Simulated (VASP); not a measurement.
Input of a VASP 6.6.1 run:

The input INCAR:

```
SYSTEM = Ni
PREC = Accurate ; ENCUT = 600
EDIFF = 1E-6 ; ISMEAR = -1
SIGMA = 0.1 ; LREAL = .False.
LASPH = .True. ; NELM = 120
ALGO = Normal ; ISIF = 2
LWAVE = .False. ; LCHARG = .False.
GGA = RP ; NBANDS = 17
GGA_COMPAT = .False.
```

File KPOINTS:

```
Automatic mesh
0
Gamma
  12 12 12
  0 0 0
```

Contents of POSCAR:

```
Ni
1.0
    0.0000000000      2.5454952125      2.5454952125
    2.5454952125      0.0000000000      2.5454952125
    2.5454952125      2.5454952125      0.0000000000
Ni
2
Direct
    0.1250000000      0.1250000000      0.1250000000
    0.8750000000      0.8750000000      0.8750000000
```

Potentials or basis: VASP PAW PBE potentials, release 64 (Ni).

The run is started by

```console
$ cat potpaw_PBE.64/Ni/POTCAR > POTCAR
$ mpirun -np 1 vasp_std > vasp.out
```

(1) Predict the pressure.

(2) What does it give for the band gap on the k mesh?

Answers

(1) 3.6 GPa.

(2) zero (bands 10 and 11 overlap by 0.30 eV).

Caveat: the cell stands under pressure; the PAW data sets were made with another functional, which shifts forces and pressure a little; the run has no spin polarisation.

The RPBE single point behind this (2 atoms in its input) took 97 s of wall time on one MPI rank of Intel Xeon 8259CL. The host was shared, so the time is rough.
